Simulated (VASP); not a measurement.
# FrCl (Fm-3m) in VASP: settings compared

Aim: see how the results for FrCl move with the level of theory and the settings. Levels: PBE, PBE+D3(BJ). Tasks: single point.

All numbers are computed with VASP 6.6.1; they aren't measurements. Logs are shortened: lines on timing, memory, paths and dates and some standing lists are left out, and cuts for length are marked.

### Step 1. The cell of the first run

Symmetry: Fm-3m, No. 225, cubic system. The conventional cell has a = 7.180 Å, b = 7.180 Å, c = 7.180 Å, α = 90.00°, β = 90.00°, γ = 90.00°. Within 4.7 Å of Fr (site symmetry m-3m) lie 6 Cl at 3.59 Å. Within 4.7 Å of Cl (site symmetry m-3m) lie 6 Fr at 3.59 Å.

### Step 2. Single point, PBE (46.27 Å³/atom)

Contents of INCAR:

```
PREC = Accurate
ENCUT = 500
EDIFF = 1E-6
ISMEAR = 0
SIGMA = 0.05
LREAL = False
LASPH = True
NELM = 120
ALGO = Normal
ISIF = 2
LWAVE = False
LCHARG = False
GGA = PE
NBANDS = 15
GGA_COMPAT = False
```

Contents of KPOINTS:

```
Automatic mesh
0
Gamma
  6 6 6
```

Contents of POSCAR:

```
FrCl
1.0
    0.0000000000      3.5900092967      3.5900092967
    3.5900092967      0.0000000000      3.5900092967
    3.5900092967      3.5900092967      0.0000000000
Fr Cl
1 1
Direct
    0.5000000000      0.5000000000      0.5000000000
    0.0000000000      0.0000000000      0.0000000000
```

Potentials or basis: VASP PAW PBE potentials, release 64 (Fr_sv, Cl).

Launch:

```sh
$ cat potpaw_PBE.64/Fr_sv/POTCAR potpaw_PBE.64/Cl/POTCAR > POTCAR
$ mpirun -np 1 vasp_std > vasp.out
```

OUTCAR:

```text
PREC = Accurate
   ENCUT = 500
   EDIFF = 1E-6
   ISMEAR = 0
   LREAL = False
   LASPH = True
   NELM = 120
   ISIF = 2
   GGA = PE

 ion  position               nearest neighbor table
   1  0.500  0.500  0.500-
   2  0.000  0.000  0.000-

  LATTYP: Found a face centered cubic cell.
 ALAT       =     7.1800185934

  Lattice vectors:

 A1 = (   0.0000000000,   3.5900092967,   3.5900092967)
 A2 = (   3.5900092967,   0.0000000000,   3.5900092967)
 A3 = (   3.5900092967,   3.5900092967,   0.0000000000)

Analysis of symmetry for initial positions (statically):
=====================================================================
 Subroutine PRICEL returns:
 Original cell was already a primitive cell.

 Routine SETGRP: Setting up the symmetry group for a
 face centered cubic supercell.

 Subroutine GETGRP returns: Found 48 space group operations
 (whereof 48 operations were pure point group operations)
 out of a pool of 48 trial point group operations.

The static configuration has the point symmetry O_h .

Analysis of symmetry for dynamics (positions and initial velocities):
=====================================================================
 Subroutine PRICEL returns:
 Original cell was already a primitive cell.

 Routine SETGRP: Setting up the symmetry group for a
 face centered cubic supercell.

 Subroutine GETGRP returns: Found 48 space group operations
 (whereof 48 operations were pure point group operations)
 out of a pool of 48 trial point group operations.

The dynamic configuration has the point symmetry O_h .

 Subroutine INISYM returns: Found 48 space group operations
 (whereof 48 operations are pure point group operations),
 and found     1 'primitive' translations

----------------------------------------------------------------------------------------

                                     Primitive cell

  volume of cell :      92.5373

  direct lattice vectors                    reciprocal lattice vectors
     0.000000000  3.590009297  3.590009297    -0.139275405  0.139275405  0.139275405
     3.590009297  0.000000000  3.590009297     0.139275405 -0.139275405  0.139275405
     3.590009297  3.590009297  0.000000000     0.139275405  0.139275405 -0.139275405

  length of vectors
     5.077039836  5.077039836  5.077039836     0.241232078  0.241232078  0.241232078

  position of ions in fractional coordinates (direct lattice)
     0.500000000  0.500000000  0.500000000
     0.000000000  0.000000000  0.000000000

  ion indices of the primitive-cell ions
   primitive index   ion index
                 1           1
                 2           2

----------------------------------------------------------------------------------------

 KPOINTS: Automatic mesh

Automatic generation of k-mesh.
 Grid dimensions read from file:
 generate k-points for:    6    6    6

 Generating k-lattice:

  Cartesian coordinates                     Fractional coordinates (reciprocal lattice)
    -0.023212568  0.023212568  0.023212568     0.166666667  0.000000000  0.000000000
     0.023212568 -0.023212568  0.023212568     0.000000000  0.166666667  0.000000000
     0.023212568  0.023212568 -0.023212568     0.000000000  0.000000000  0.166666667

  Length of vectors
     0.040205346  0.040205346  0.040205346

  Shift w.r.t. Gamma in fractional coordinates (k-lattice)
     0.000000000  0.000000000  0.000000000

 Subroutine IBZKPT returns following result:
 ===========================================

 Found     16 irreducible k-points:

 Following reciprocal coordinates:
            Coordinates               Weight
  0.000000  0.000000  0.000000      1.000000
  0.166667  0.000000  0.000000      8.000000
  0.333333  0.000000  0.000000      8.000000
  0.500000  0.000000  0.000000      4.000000
  0.166667  0.166667  0.000000      6.000000
  0.333333  0.166667  0.000000     24.000000
[... 8 lines left out ...]
 -0.333333  0.333333  0.166667     24.000000
 -0.333333  0.500000  0.166667     12.000000
   k-points           NKPTS =     16   k-points in BZ     NKDIM =     16   number of bands    NBANDS=     15
   number of dos      NEDOS =    301   number of ions     NIONS =      2
   total plane-waves  NPLWV =  64000
   dimension x,y,z NGX =    40 NGY =   40 NGZ =   40
   dimension x,y,z NGXF=    80 NGYF=   80 NGZF=   80
   ions per type =               1   1
   NGX,Y,Z   is equivalent  to a cutoff of  13.10, 13.10, 13.10 a.u.
   NGXF,Y,Z  is equivalent  to a cutoff of  26.20, 26.20, 26.20 a.u.
 SYSTEM =  unknown system
   PREC   = accura    normal or accurate (medium, high low for compatibility)
   ISTART =      0    job   : 0-new  1-cont  2-samecut
   ICHARG =      2    charge: 1-file 2-atom 10-const
   ISPIN  =      1    spin polarized calculation?
   LNONCOLLINEAR =      F non collinear calculations
   LSORBIT =      F    spin-orbit coupling
   LASPH  =      T    aspherical Exc in radial PAW
   ENCUT  =  500.0 eV  36.75 Ry    6.06 a.u.   9.26  9.26  9.26*2*pi/ulx,y,z
   NELM   =    120;   NELMIN=  2; NELMDL= -5     # of ELM steps
   EDIFF  = 0.1E-05   stopping-criterion for ELM
   LREAL  =      F    real-space projection
   EDIFFG = 0.1E-04   stopping-criterion for IOM
   NSW    =      0    number of steps for IOM
   IBRION =     -1    ionic relax: 0-MD 1-quasi-New 2-CG
   NFREE  =      0    steps in history (QN), initial steepest desc. (CG)
   ISIF   =      2    stress and relaxation
   ISYM   =      2    0-nonsym 1-usesym 2-fastsym
   POTIM  = 0.5000    time-step for ionic-motion
   TEBEG  =    0.0;   TEEND  =   0.0 temperature during run
   PSTRESS=    0.0 pullay stress
   NELECT =      16.0000    total number of electrons
   NUPDOWN=      -1.0000    fix difference up-down
   EMIN   =  10.00;   EMAX   =-10.00  energy-range for DOS
   EFERMI =   0.00;   METHOD = LEGACY
   ISMEAR =     0;   SIGMA  =   0.05  broadening in eV -4-tet -1-fermi 0-gaus
   EFERMI_NEDOS =   21; number of points for ismear=-14 and -15
   IALGO  =     38    algorithm
   IMIX   =      4    mixing-type and parameters
     AMIX     =   0.40;   BMIX     =  1.00
     AMIX_MAG =   1.60;   BMIX_MAG =  1.00
  volume/ion in A,a.u.               =      46.27       312.24
  Fermi-wavevector in a.u.,A,eV,Ry     =   0.912030  1.723487 11.317315  0.831799
  Thomas-Fermi vector in A             =   2.036379
   LORBIT       =      0    0 simple, 1 ext, 2 COOP (PROOUT), +10 PAW based schemes
   GGA     = PE    functional components
   LHFCALC =     F    Hartree Fock is set to
   AEXX    =    0.0000 exact exchange contribution
   IVDW    =     0    specifies the selected vdW correction
   LEPSILON=     F    determine dielectric tensor
   LRPA    =     F    only Hartree local field effects (RPA)
 non-spin polarized calculation
 Gauss-broadening in eV      SIGMA  =   0.05
  energy-cutoff  :      500.00
  volume of cell :       92.54
 maximum number of plane-waves:      2397
 NGX is ok and might be reduce to    40
   NGX = 19   NGY = 19   NGZ = 19

 number of electron      15.9999999 magnetization

 Free energy of the ion-electron system (eV)
  ---------------------------------------------------
  ext. energy  EPLUGINS =         0.00000000
  ---------------------------------------------------
  free energy    TOTEN  =        -6.36427711 eV

  energy without entropy =       -6.36427711  energy(sigma->0) =       -6.36427711

 E-fermi :  -1.0577     XC(G=0):  -7.1723

 val. band max:       -1.2867670667   @ k =   0.5000   0.5000   0.0000
 cond. band min:       2.9662265638   @ k =   0.0000   0.0000   0.0000
 fundamental gap:      4.2529936305
 Fermi energy:        -1.0577302306

 k-point     1 :       0.0000    0.0000    0.0000
  band No.  band energies     occupation
      1     -22.3805      2.00000
      2     -13.2938      2.00000
      3      -6.0751      2.00000
      4      -6.0751      2.00000
      5      -6.0751      2.00000
      6      -1.4310      2.00000
      7      -1.4310      2.00000
      8      -1.4310      2.00000
      9       2.9662      0.00000
     10       5.7074      0.00000
     11       5.7074      0.00000
     12       5.7074      0.00000
     13       6.7575      0.00000
     14       6.7575      0.00000
     15       8.4974      0.00000

 k-point     2 :       0.1667    0.0000    0.0000
  band No.  band energies     occupation
      1     -22.3759      2.00000
      2     -13.3022      2.00000
      3      -6.1199      2.00000
      4      -6.0771      2.00000
      5      -6.0771      2.00000
      6      -1.6229      2.00000
      7      -1.5185      2.00000
      8      -1.5185      2.00000
      9       3.5771      0.00000
     10       5.5419      0.00000
     11       6.0015      0.00000
     12       6.0015      0.00000
     13       7.1380      0.00000
     14       7.1380      0.00000
     15       9.4058      0.00000

 k-point     3 :       0.3333    0.0000    0.0000
  band No.  band energies     occupation
      1     -22.3668      2.00000
      2     -13.3190      2.00000
      3      -6.2088      2.00000
      4      -6.0809      2.00000
      5      -6.0809      2.00000
      6      -1.9298      2.00000
      7      -1.6841      2.00000
      8      -1.6841      2.00000
      9       4.8395      0.00000
     10       5.7073      0.00000
     11       6.7925      0.00000
     12       6.7925      0.00000
     13       8.1035      0.00000
     14       8.1035      0.00000
     15      10.0095      0.00000
[... 199 lines left out ...]
 k-point    15 :      -0.3333    0.3333    0.1667
  band No.  band energies     occupation
      1     -22.3583      2.00000
      2     -13.3068      2.00000
      3      -6.3894      2.00000
      4      -6.3600      2.00000
      5      -6.1160      2.00000
      6      -1.8379      2.00000
      7      -1.4745      2.00000
      8      -1.4436      2.00000
      9       5.4351      0.00000
     10       5.6442      0.00000
     11       6.9255      0.00000
     12       7.3309      0.00000
     13       8.3855      0.00000
     14       9.0179      0.00000
     15       9.4315      0.00000

 k-point    16 :      -0.3333    0.5000    0.1667
  band No.  band energies     occupation
      1     -22.3570      2.00000
      2     -13.2967      2.00000
      3      -6.5184      2.00000
      4      -6.3641      2.00000
      5      -6.1598      2.00000
      6      -1.7020      2.00000
      7      -1.3524      2.00000
      8      -1.3160      2.00000
      9       4.7594      0.00000
     10       6.3118      0.00000
     11       6.3262      0.00000
     12       7.4552      0.00000
     13       8.4812      0.00000
     14       9.3571      0.00000
     15       9.7385      0.00000

------------------------ aborting loop because EDIFF is reached ----------------------------------------

  FORCE on cell =-STRESS in cart. coord.  units (eV):
  Direction    XX          YY          ZZ          XY          YZ          ZX
  --------------------------------------------------------------------------------------
  -------------------------------------------------------------------------------------
  Total        0.1282463      0.1282463      0.1282463     -0.0000000      0.0000000     -0.0000000
  in kB        2.2204384      2.2204384      2.2204384     -0.0000000      0.0000000     -0.0000000
  external PRESSURE =       2.2204384 kB  Pullay stress =       0.0000000 kB

 VOLUME and BASIS-vectors are now :
 -----------------------------------------------------------------------------
  energy-cutoff  :      500.00
  volume of cell :       92.54
      direct lattice vectors                 reciprocal lattice vectors
     0.000000000  3.590009297  3.590009297    -0.139275405  0.139275405  0.139275405
     3.590009297  0.000000000  3.590009297     0.139275405 -0.139275405  0.139275405
     3.590009297  3.590009297  0.000000000     0.139275405  0.139275405 -0.139275405

 POSITION                                       TOTAL-FORCE (eV/Angst)
 -----------------------------------------------------------------------------------
      3.59001      3.59001      3.59001         0.000000      0.000000      0.000000
      0.00000      0.00000      0.00000        -0.000000     -0.000000     -0.000000
 -----------------------------------------------------------------------------------
    total drift:                                0.000000     -0.000000     -0.000000

  FREE ENERGIE OF THE ION-ELECTRON SYSTEM (eV)
  ---------------------------------------------------
  free  energy   TOTEN  =        -6.3642771137 eV

  energy  without entropy=       -6.3642771137  energy(sigma->0) =       -6.36427711
```

Run time: 46 s. Hardware: 1 thread of Intel Xeon 8259CL, shared host; peak memory 0.26 GiB.

Results:

```
Free energy            : -6.3643 eV
Pressure               : 0.2 GPa
Band gap on the k mesh : 4.25 eV (least direct gap 4.40 eV)
```

Caveat: spin-orbit coupling is left out, which moves the levels of the heavy elements. A k mesh can miss the band edges.

### Step 3. Single point, PBE+D3(BJ)

This run uses another cell than the first one, of 47.21 Å³/atom.

Contents of INCAR:

```
PREC = Accurate
ENCUT = 500
EDIFF = 1E-6
ISMEAR = 0
SIGMA = 0.05
LREAL = F
LASPH = T
NELM = 120
ALGO = Normal
ISIF = 2
LWAVE = F
LCHARG = T
GGA = PE
IVDW = 12
LELF = T
LVHAR = T
NBANDS = 15
GGA_COMPAT = F
```

KPOINTS is that of step 2.

Contents of POSCAR:

```
FrCl
1.0
    0.0000000000      3.6142668521      3.6142668521
    3.6142668521      0.0000000000      3.6142668521
    3.6142668521      3.6142668521      0.0000000000
Fr Cl
1 1
Direct
    0.5000000000      0.5000000000      0.5000000000
    0.0000000000      0.0000000000      0.0000000000
```

Potentials or basis: VASP PAW PBE potentials, release 64 (Fr_sv, Cl).

Launch:

```sh
$ cat potpaw_PBE.64/Fr_sv/POTCAR potpaw_PBE.64/Cl/POTCAR > POTCAR
$ mpirun -np 1 vasp_std > vasp.out
```

Run time: 64 s. Hardware: 1 thread of Intel Xeon 8259CL, shared host; peak memory 0.27 GiB.

It converged, with:

```
Free energy                : -6.6924 eV
Pressure                   : -0.6 GPa
Band gap on the k mesh     : 4.22 eV (least direct gap 4.35 eV)
Dispersion energy per atom : -0.163 eV
```

Levels at points of the mesh, in eV from the valence-band top:
```tsv
k point	band 4	band 5	band 6	band 7	band 8	band 9	band 10	band 11	band 12	band 13
(0.00, 0.00, 0.00)	-4.81	-4.81	-0.12	-0.12	-0.12	4.22	7.00	7.00	7.00	8.03
(0.50, 0.00, 0.00)	-4.82	-4.82	-0.72	-0.43	-0.43	6.54	7.65	8.69	8.69	10.22
(0.50, 0.50, 0.00)	-5.01	-5.01	-0.06	-0.06	0.00	5.45	6.83	8.78	9.12	9.26
```

Caveat: three body term missing; spin-orbit coupling is left out, which moves the levels of the heavy elements.
